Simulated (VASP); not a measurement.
# Hf3ZrSe8 in VASP: notebook

Runs on Hf3ZrSe8. Level: PBE. Tasks: single point.

All numbers are computed with VASP 6.6.1; they aren't measurements. Logs are shortened: lines on timing, memory, paths and dates and some standing lists are left out, and cuts for length are marked.

**1. The cell of the first run**

It takes space group P-3m1 (No. 164, trigonal). Conventional cell: a = 7.559 Å, b = 7.559 Å, c = 7.000 Å, α = 90.00°, β = 90.00°, γ = 120.00°. Zr (site symmetry -3m) has 6 Se at 2.70 Å within 3.6 Å. Hf (site symmetry 2/m) has 6 Se at 2.69 Å within 3.5 Å. Within 3.5 Å of Se (site symmetry m) lie 2 Hf at 2.69 Å and 1 Zr at 2.70 Å. Se (site symmetry 3m) has 3 Hf at 2.69 Å within 3.5 Å.

**2. Single point, PBE**

INCAR

```
SYSTEM = Hf3ZrSe8
ALGO = Normal
EDIFF = 1E-6
ENCUT = 520
GGA = PE
ISIF = 2
ISMEAR = 0
LASPH = .TRUE.
LCHARG = .FALSE.
LREAL = .FALSE.
LWAVE = .FALSE.
NBANDS = 57
NELM = 80
PREC = Accurate
SIGMA = 0.1
```

KPOINTS

```
k-points
0
G
  2 3 3
  0 0 0
```

POSCAR

```
Hf3ZrSe8
1.0
    0.0000000000      0.0000000000      7.0000092000
    7.5586700853      0.0000000289      0.0000000000
   -3.7793350677      6.5460002983      0.0000000000
Zr Hf Se
1 3 8
Direct
    0.0000000000      0.0000000000      0.0000000000
    0.0000000000      0.5000000000      0.5000000000
    0.0000000000      0.5000000000      1.0000000000
    0.0000000000      0.0000000000      0.5000000000
    0.2254860000      0.6645340000      0.8322670000
    0.2249130000      0.6666666667      0.3333333333
    0.2254860000      0.1677330000      0.8322670000
    0.2254860000      0.1677330000      0.3354660000
    0.7745140000      0.8322670000      0.6645340000
    0.7745140000      0.8322670000      0.1677330000
    0.7750870000      0.3333333333      0.6666666667
    0.7745140000      0.3354660000      0.1677330000
```

Potentials or basis: VASP PAW PBE potentials, release 64 (Zr_sv, Hf_pv, Se).

Command:

```sh
> cat potpaw_PBE.64/Zr_sv/POTCAR potpaw_PBE.64/Hf_pv/POTCAR potpaw_PBE.64/Se/POTCAR > POTCAR
> mpirun -np 1 vasp_std > vasp.out
```

OUTCAR:

```text
SYSTEM = Hf3ZrSe8
   EDIFF = 1E-6
   ENCUT = 520
   GGA = PE
   ISIF = 2
   ISMEAR = 0
   LASPH = .TRUE.
   LREAL = .FALSE.
   NELM = 80
   PREC = Accurate

 ion  position               nearest neighbor table
   1  0.000  0.000  0.000-   5 2.70  12 2.70  10 2.70   7 2.70   8 2.70   9 2.70   3 3.78   3 3.78
                             2 3.78   2 3.78   4 3.78   4 3.78
   2  0.000  0.500  0.500-   8 2.69   9 2.69   5 2.69  12 2.69  11 2.69   6 2.69   4 3.78   4 3.78
                             1 3.78   1 3.78   3 3.78   3 3.78
   3  0.000  0.500  0.000-   7 2.69  10 2.69   5 2.69  12 2.69  11 2.69   6 2.69   1 3.78   1 3.78
                             4 3.78   4 3.78   2 3.78   2 3.78
   4  0.000  0.000  0.500-   8 2.69   9 2.69   7 2.69  10 2.69   6 2.69  11 2.69   2 3.78   2 3.78
                             3 3.78   3 3.78   1 3.78   1 3.78
   5  0.225  0.665  0.832-   3 2.69   2 2.69   1 2.70
   6  0.225  0.667  0.333-   4 2.69   3 2.69   2 2.69
   7  0.225  0.168  0.832-   3 2.69   4 2.69   1 2.70
   8  0.225  0.168  0.335-   2 2.69   4 2.69   1 2.70
   9  0.775  0.832  0.665-   2 2.69   4 2.69   1 2.70
  10  0.775  0.832  0.168-   3 2.69   4 2.69   1 2.70
  11  0.775  0.333  0.667-   4 2.69   3 2.69   2 2.69
  12  0.775  0.335  0.168-   3 2.69   2 2.69   1 2.70

  LATTYP: Found a hexagonal cell.
 ALAT       =     7.5586700853
 C/A-ratio  =     0.9260900557

  Lattice vectors:

 A1 = (   7.5586700853,   0.0000000289,   0.0000000000)
 A2 = (  -3.7793350677,   6.5460002983,   0.0000000000)
 A3 = (   0.0000000000,   0.0000000000,   7.0000092000)

Analysis of symmetry for initial positions (statically):
=====================================================================
 Subroutine PRICEL returns:
 Original cell was already a primitive cell.

 Routine SETGRP: Setting up the symmetry group for a
 hexagonal supercell.

 Subroutine GETGRP returns: Found 12 space group operations
 (whereof 12 operations were pure point group operations)
 out of a pool of 24 trial point group operations.

The static configuration has the point symmetry D_3d.

Analysis of symmetry for dynamics (positions and initial velocities):
=====================================================================
 Subroutine PRICEL returns:
 Original cell was already a primitive cell.

 Routine SETGRP: Setting up the symmetry group for a
 hexagonal supercell.

 Subroutine GETGRP returns: Found 12 space group operations
 (whereof 12 operations were pure point group operations)
 out of a pool of 24 trial point group operations.

The dynamic configuration has the point symmetry D_3d.

 Subroutine INISYM returns: Found 12 space group operations
[... 113 lines left out ...]
   ISMEAR =     0;   SIGMA  =   0.10  broadening in eV -4-tet -1-fermi 0-gaus
   EFERMI_NEDOS =   21; number of points for ismear=-14 and -15
   IALGO  =     38    algorithm
   IMIX   =      4    mixing-type and parameters
     AMIX     =   0.40;   BMIX     =  1.00
     AMIX_MAG =   1.60;   BMIX_MAG =  1.00
  volume/ion in A,a.u.               =      28.86       194.78
  Fermi-wavevector in a.u.,A,eV,Ry     =   1.044678  1.974155 14.848739  1.091352
  Thomas-Fermi vector in A             =   2.179441
   LORBIT       =      0    0 simple, 1 ext, 2 COOP (PROOUT), +10 PAW based schemes
   GGA     = PE    functional components
   LHFCALC =     F    Hartree Fock is set to
   AEXX    =    0.0000 exact exchange contribution
   IVDW    =     0    specifies the selected vdW correction
   LEPSILON=     F    determine dielectric tensor
   LRPA    =     F    only Hartree local field effects (RPA)
 non-spin polarized calculation
 Gauss-broadening in eV      SIGMA  =   0.10
  energy-cutoff  :      520.00
  volume of cell :      346.35
 maximum number of plane-waves:      9348
 NGX is ok and might be reduce to    54
   NGX = 27   NGY = 29   NGZ = 29

 number of electron      90.0000000 magnetization

 Free energy of the ion-electron system (eV)
  ---------------------------------------------------
  ext. energy  EPLUGINS =         0.00000000
  ---------------------------------------------------
  free energy    TOTEN  =       -82.45768984 eV

  energy without entropy =      -82.45764963  energy(sigma->0) =      -82.45766974

 E-fermi :   2.5206     XC(G=0):  -8.7497

 val. band max:        2.2781189523   @ k =   0.0000   0.0000   0.0000
 cond. band min:       2.7611857778   @ k =   0.5000   0.0000   0.0000
 fundamental gap:      0.4830668255
 Fermi energy:         2.5206015039

 k-point     1 :       0.0000    0.0000    0.0000
  band No.  band energies     occupation
      1     -47.2668      2.00000
      2     -29.0859      2.00000
      3     -29.0479      2.00000
      4     -29.0479      2.00000
      5     -29.0286      2.00000
      6     -29.0105      2.00000
[... 349 lines left out ...]
     56       5.5460      0.00000
     57       5.5460      0.00000

------------------------ aborting loop because EDIFF is reached ----------------------------------------

  FORCE on cell =-STRESS in cart. coord.  units (eV):
  Direction    XX          YY          ZZ          XY          YZ          ZX
  --------------------------------------------------------------------------------------
  -------------------------------------------------------------------------------------
  Total        0.0752168      0.0752168     -0.4406598     -0.0000000      0.0000000     -0.0000000
  in kB        0.3479410      0.3479410     -2.0384215     -0.0000000      0.0000000     -0.0000000
  external PRESSURE =      -0.4475132 kB  Pullay stress =       0.0000000 kB

 VOLUME and BASIS-vectors are now :
 -----------------------------------------------------------------------------
  energy-cutoff  :      520.00
  volume of cell :      346.35
      direct lattice vectors                 reciprocal lattice vectors
     0.000000000  0.000000000  7.000009200     0.000000000  0.000000000  0.142856955
     7.558670085  0.000000029  0.000000000     0.132298405  0.076382521  0.000000000
    -3.779335068  6.546000298  0.000000000    -0.000000001  0.152765040  0.000000000

 POSITION                                       TOTAL-FORCE (eV/Angst)
 -----------------------------------------------------------------------------------
      0.00000      0.00000      0.00000         0.000000     -0.000000     -0.000000
      1.88967      3.27300      0.00000         0.000000     -0.000000     -0.000000
      3.77934      0.00000      0.00000         0.000000     -0.000000     -0.000000
     -1.88967      3.27300      0.00000         0.000000     -0.000000     -0.000000
      1.87758      5.44802      1.57840        -0.023873     -0.013783     -0.041066
      3.77934      2.18200      1.57439         0.000000     -0.000000     -0.059057
     -1.87758      5.44802      1.57840         0.023873     -0.013783     -0.041066
     -0.00000      2.19596      1.57840        -0.000000      0.027566     -0.041066
      3.77934      4.35004      5.42161         0.000000     -0.027566      0.041066
      5.65691      1.09798      5.42161        -0.023873      0.013783      0.041066
     -0.00000      4.36400      5.42562         0.000000     -0.000000      0.059057
      1.90176      1.09798      5.42161         0.023873      0.013783      0.041066
 -----------------------------------------------------------------------------------
    total drift:                                0.000000     -0.000000      0.000000

  FREE ENERGIE OF THE ION-ELECTRON SYSTEM (eV)
  ---------------------------------------------------
  free  energy   TOTEN  =       -82.4576898438 eV

  energy  without entropy=      -82.4576496348  energy(sigma->0) =      -82.45766974
```

Wall time 3.4 min (1 thread of Intel Xeon Platinum 8259CL at 2.50GHz (Skylake/Cascade Lake), shared host); peak memory 0.45 GiB.

What came out:

```
Free energy            : -82.4577 eV
Pressure               : 0.0 GPa
Largest force          : 0.059 eV/Å
Band gap on the k mesh : 0.48 eV, indirect (least direct gap 0.52 eV)
```

Forces in eV/Å, atoms in the order of the input:
```
Zr   0.000  0.000  0.000
Hf   0.000  0.000  0.000
Hf   0.000  0.000  0.000
Hf   0.000  0.000  0.000
Se  -0.024 -0.014 -0.041
Se   0.000  0.000 -0.059
Se   0.024 -0.014 -0.041
Se   0.000  0.028 -0.041
Se   0.000 -0.028  0.041
Se  -0.024  0.014  0.041
Se   0.000  0.000  0.059
Se   0.024  0.014  0.041
```

Caveat: the k points lie up to 0.45 Å⁻¹ apart; spin-orbit coupling is left out, which moves the levels of the heavy elements; this functional lacks dispersion, which binds the layers, so the pressure and a relaxed spacing across them are unreliable. Expect the measured gap to be larger: semilocal functionals such as PBE lack the derivative discontinuity.

**3. Single point, PBE**

INCAR: that of step 2 with these lines changed.

```diff
@@ -8,4 +8,6 @@
 LASPH = .TRUE.
-LCHARG = .FALSE.
+LCHARG = .TRUE.
+LELF = .TRUE.
 LREAL = .FALSE.
+LVHAR = .TRUE.
 LWAVE = .FALSE.
```

KPOINTS

```
k-points
0
G
  3 3 4
  0 0 0
```

POSCAR

```
Hf3ZrSe8
1.0
    7.5586701000      0.0000000000      0.0000000000
   -3.7793351000      6.5460003000      0.0000000000
    0.0000000000      0.0000000000      7.0000092000
Zr Hf Se
1 3 8
Direct
    0.0000000000      0.0000000000      0.0000000000
    0.5000000000      0.5000000000      0.0000000000
    0.5000000000      0.0000000000      0.0000000000
    0.0000000000      0.5000000000      0.0000000000
    0.6645340000      0.8322670000      0.2254860000
    0.6666667000      0.3333333000      0.2249130000
    0.1677330000      0.8322670000      0.2254860000
    0.1677330000      0.3354660000      0.2254860000
    0.8322670000      0.6645340000      0.7745140000
    0.8322670000      0.1677330000      0.7745140000
    0.3333333000      0.6666667000      0.7750870000
    0.3354660000      0.1677330000      0.7745140000
```

Potentials or basis: VASP PAW PBE potentials, release 64 (Zr_sv, Hf_pv, Se).

Command:

```sh
> cat potpaw_PBE.64/Zr_sv/POTCAR potpaw_PBE.64/Hf_pv/POTCAR potpaw_PBE.64/Se/POTCAR > POTCAR
> mpirun -np 1 vasp_std > vasp.out
```

OUTCAR:

```text
SYSTEM = Hf3ZrSe8
   EDIFF = 1E-6
   ENCUT = 520
   GGA = PE
   ISIF = 2
   ISMEAR = 0
   LASPH = .TRUE.
   LREAL = .FALSE.
   NELM = 80
   PREC = Accurate

 ion  position               nearest neighbor table
   1  0.000  0.000  0.000-   5 2.70  12 2.70   9 2.70   8 2.70  10 2.70   7 2.70   2 3.78   2 3.78
                             3 3.78   3 3.78   4 3.78   4 3.78
   2  0.500  0.500  0.000-   8 2.69   9 2.69   5 2.69  12 2.69  11 2.69   6 2.69   1 3.78   1 3.78
                             4 3.78   4 3.78   3 3.78   3 3.78
   3  0.500  0.000  0.000-   7 2.69  10 2.69   5 2.69  12 2.69  11 2.69   6 2.69   4 3.78   4 3.78
                             1 3.78   1 3.78   2 3.78   2 3.78
   4  0.000  0.500  0.000-   7 2.69  10 2.69   9 2.69   8 2.69   6 2.69  11 2.69   3 3.78   3 3.78
                             2 3.78   2 3.78   1 3.78   1 3.78
[... 819 lines left out ...]
      direct lattice vectors                 reciprocal lattice vectors
     7.558670100  0.000000000  0.000000000     0.132298405  0.076382521  0.000000000
    -3.779335100  6.546000300  0.000000000     0.000000000  0.152765040  0.000000000
     0.000000000  0.000000000  7.000009200     0.000000000  0.000000000  0.142856955

 POSITION                                       TOTAL-FORCE (eV/Angst)
 -----------------------------------------------------------------------------------
      0.00000      0.00000      0.00000         0.000000      0.000000      0.000000
      1.88967      3.27300      0.00000         0.000000      0.000000      0.000000
      3.77934      0.00000      0.00000         0.000000      0.000000      0.000000
     -1.88967      3.27300      0.00000         0.000000      0.000000      0.000000
      1.87758      5.44802      1.57840        -0.023691     -0.013678     -0.035935
      3.77934      2.18200      1.57439         0.000000      0.000000     -0.054371
     -1.87758      5.44802      1.57840         0.023691     -0.013678     -0.035935
     -0.00000      2.19596      1.57840        -0.000000      0.027356     -0.035935
      3.77934      4.35004      5.42161         0.000000     -0.027356      0.035935
      5.65691      1.09798      5.42161        -0.023691      0.013678      0.035935
     -0.00000      4.36400      5.42562        -0.000000      0.000000      0.054371
      1.90176      1.09798      5.42161         0.023691      0.013678      0.035935
 -----------------------------------------------------------------------------------
    total drift:                               -0.000000      0.000000      0.000000

  FREE ENERGIE OF THE ION-ELECTRON SYSTEM (eV)
  ---------------------------------------------------
  free  energy   TOTEN  =       -82.4716710922 eV

  energy  without entropy=      -82.4716448091  energy(sigma->0) =      -82.47165795
```

OSZICAR:

```text
N       E                     dE             d eps       ncg     rms          rms(c)
DAV:   1     0.597959156135E+03    0.59796E+03   -0.42153E+04  1228   0.139E+03
DAV:   2    -0.345996385297E+02   -0.63256E+03   -0.61307E+03  1416   0.314E+02
DAV:   3    -0.865795633594E+02   -0.51980E+02   -0.51330E+02  1543   0.740E+01
DAV:   4    -0.885596679352E+02   -0.19801E+01   -0.19754E+01  1760   0.140E+01
DAV:   5    -0.886037515822E+02   -0.44084E-01   -0.44071E-01  1696   0.182E+00    0.775E+01
DAV:   6    -0.827613374395E+02    0.58424E+01   -0.19163E+01  1302   0.124E+01    0.539E+01
DAV:   7    -0.825082619850E+02    0.25308E+00   -0.51816E+00  1390   0.761E+00    0.105E+01
DAV:   8    -0.824998788755E+02    0.83831E-02   -0.58191E-01  1552   0.232E+00    0.310E+00
DAV:   9    -0.824723167722E+02    0.27562E-01   -0.15889E-01  1429   0.141E+00    0.120E+00
DAV:  10    -0.824712796598E+02    0.10371E-02   -0.15313E-02  1464   0.419E-01    0.218E-01
DAV:  11    -0.824715139008E+02   -0.23424E-03   -0.13959E-03  1550   0.124E-01    0.172E-01
DAV:  12    -0.824716640689E+02   -0.15017E-03   -0.37210E-04  1616   0.633E-02    0.190E-01
DAV:  13    -0.824716597803E+02    0.42886E-05   -0.16099E-04  1374   0.415E-02    0.263E-02
DAV:  14    -0.824716700805E+02   -0.10300E-04   -0.32710E-05  1422   0.207E-02    0.126E-02
DAV:  15    -0.824716714014E+02   -0.13209E-05   -0.15054E-06   973   0.469E-03    0.212E-02
DAV:  16    -0.824716710922E+02    0.30920E-06   -0.30670E-06  1061   0.654E-03
   1 F= -.82471671E+02 E0= -.82471658E+02  d E =-.262831E-04
```

Run time: 5.2 min. Hardware: 1 thread of Intel Xeon Platinum 8259CL at 2.50GHz (Skylake/Cascade Lake), shared host; peak memory 0.5 GiB.

Results:

```yaml
Free_energy: -82.4717 eV
Pressure: -0.1 GPa
Largest_force: 0.054 eV/Å
Band_gap_on_the_k_mesh: 0.48 eV, indirect (least direct gap 0.52 eV)
```

Forces on the atoms (eV/Å):
```
Zr   0.000  0.000  0.000
Hf   0.000  0.000  0.000
Hf   0.000  0.000  0.000
Hf   0.000  0.000  0.000
Se  -0.024 -0.014 -0.036
Se   0.000  0.000 -0.054
Se   0.024 -0.014 -0.036
Se   0.000  0.027 -0.036
Se   0.000 -0.027  0.036
Se  -0.024  0.014  0.036
Se   0.000  0.000  0.054
Se   0.024  0.014  0.036
```

Stress tensor (GPa, compression positive):
```
 0.01  0.00  0.00
 0.00  0.01  0.00
 0.00  0.00 -0.24
```

Caveat: spin-orbit coupling is left out, which moves the levels of the heavy elements; this functional lacks dispersion, which binds the layers, so the pressure and a relaxed spacing across them are unreliable. Expect the measured gap to be larger: semilocal functionals such as PBE lack the derivative discontinuity.

**4. Single point, PBE**

This run uses another cell than the first one, of 29.67 Å³/atom, 1.028 times its volume.

INCAR

```
PREC = Accurate ; ENCUT = 520
EDIFF = 1E-7 ; ISMEAR = 0
SIGMA = 0.1 ; LREAL = False
LASPH = True ; NELM = 80
ALGO = Normal ; ISIF = 2
LWAVE = False ; LCHARG = False
GGA = PE ; NBANDS = 57
```

KPOINTS

```
Automatic mesh
0
Gamma
  2 3 3
```

POSCAR

```
Hf3ZrSe8
1.0
   -0.0132053124      0.0187658561      7.1608163191
    7.5788525965      0.0003702467     -0.0160534724
   -3.7889972522      6.5612613217      0.0257394532
Zr Hf Se
1 3 8
Direct
   -0.0002241454     -0.0002803818     -0.0001019248
   -0.0001829166      0.4998079554      0.4998082668
    0.0001872969      0.5000192891      1.0000113480
    0.0002190095      0.0000941192      0.5001467924
    0.2196883335      0.6648877938      0.8310438413
    0.2191898951      0.6668153273      0.3321258880
    0.2197979268      0.1678742791      0.8310119536
    0.2196736999      0.1681232579      0.3341617766
    0.7801998222      0.8322106030      0.6657640822
    0.7803616745      0.8319974415      0.1690063249
    0.7808736570      0.3330611702      0.6679866632
    0.7802157463      0.3353891454      0.1690349878
```

Command:

```sh
> cat potpaw_PBE.64/Zr_sv/POTCAR potpaw_PBE.64/Hf_pv/POTCAR potpaw_PBE.64/Se/POTCAR > POTCAR
> mpirun -np 1 vasp_std > vasp.out
```

Wall time 6.1 min (1 thread of Intel Xeon Platinum 8259CL at 2.50GHz (Skylake/Cascade Lake), shared host); peak memory 0.52 GiB.

It converged, with:

```
Free energy            : -82.4604 eV
Pressure               : -0.2 GPa
Largest force          : 0.047 eV/Å
Band gap on the k mesh : 0.53 eV, indirect (least direct gap 0.55 eV)
```

Forces in eV/Å, atoms in the order of the input:
```
Zr   0.003  0.000  0.001
Hf   0.001  0.001  0.000
Hf  -0.001  0.000 -0.001
Hf   0.000  0.000 -0.001
Se  -0.026 -0.014 -0.030
Se   0.000  0.000 -0.046
Se   0.025 -0.014 -0.031
Se  -0.004  0.029 -0.030
Se  -0.001 -0.029  0.032
Se  -0.023  0.014  0.028
Se   0.002 -0.001  0.047
Se   0.024  0.013  0.031
```

Levels at points of the mesh, in eV from the valence-band top:
```tsv
k point	band 42	band 43	band 44	band 45	band 46	band 47	band 48	band 49
(0.00, 0.00, 0.00)	-1.15	-0.66	0.00	0.00	0.62	0.62	0.69	1.38
(0.50, 0.00, 0.00)	-1.10	-1.10	-0.03	-0.02	0.53	0.53	0.58	1.37
```

Caveat: the k points lie up to 0.44 Å⁻¹ apart; spin-orbit coupling is left out, which moves the levels of the heavy elements.

**5. The runs side by side**

| cell | k mesh | gap on the mesh (eV) | pressure (GPa) | largest force (eV/Å) |
| --- | --- | --- | --- | --- |
| a = 7.000, b = 7.559, c = 7.559 Å, angles 120.0, 90.0, 90.0°, 12 atoms | 2 × 3 × 3 | 0.48 | 0.0 | 0.06 |
| a = 7.559, b = 7.559, c = 7.000 Å, angles 90.0, 90.0, 120.0°, 12 atoms | 3 × 3 × 4 | 0.48 | -0.1 | 0.05 |
| a = 7.161, b = 7.579, c = 7.577 Å, angles 120.0, 89.6, 90.2°, 12 atoms | 2 × 3 × 3 | 0.53 | -0.2 | 0.05 |

Alike in all rows: task single point; level PBE; potentials or basis VASP PAW PBE potentials, release 64 (Zr_sv, Hf_pv, Se); no spin polarisation; cutoff (eV) 520; smearing gaussian 0.1 eV.

Caveats: some runs use coarse meshes; spin-orbit coupling is left out, which moves the levels of the heavy elements; this functional lacks dispersion, which binds the layers, so the pressure and a relaxed spacing across them are unreliable (some runs).

Total energies depend on the potentials used, so only differences within one code and one set of settings carry meaning.
